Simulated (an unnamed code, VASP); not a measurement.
## TaC in VASP and in the unnamed code

```
C Ta
1.0
     0.00000    2.20297    2.20297
     2.20297    0.00000    2.20297
     2.20297    2.20297    0.00000
C Ta
1 1
Direct
  0.00000 0.00000 0.00000
  0.50000 0.50000 0.50000
```

Alike in both runs: task single point; functional PBE; k mesh 9 × 9 × 9; occupations fermi-dirac, width 0.0334 eV; no spin polarisation.

|  | VASP | unnamed code |
| --- | --- | --- |
| version | VASP 6.6.1 | unnamed code |
| potentials or method | VASP PAW PBE potentials, release 64 (C, Ta_pv), cutoff 600 eV | PAW plane waves |
| valence electrons in the cell | 15 | 17 |

|  | VASP | unnamed code | unnamed code less VASP |
| --- | --- | --- | --- |
| gap on the k mesh at the Fermi level (eV) | none | none | - |
| pressure (GPa) | 17.8 | 17.1 | -0.73 |

A gap of «none» marks a metal or a gap that the smearing closes. VASP's potentials hold 15 valence electrons a cell and the unnamed code's 17, so a difference there can come from the potentials and not from the codes.

Neither program's run includes spin-orbit coupling.

Cost of the runs:

- unnamed code: 0.32 s of wall time on 1 thread of an AMD EPYC 9R45 (Zen 5), started by `dft run input.yaml --threads 1 --pin off --max-ram 2560MiB --backend cpu --events-out ev --progress --plain --runs-dir out`.

Each time is that of a single run on a shared host, so it is rough. A run may also have computed things that aren't shown. The unnamed code was a development build.
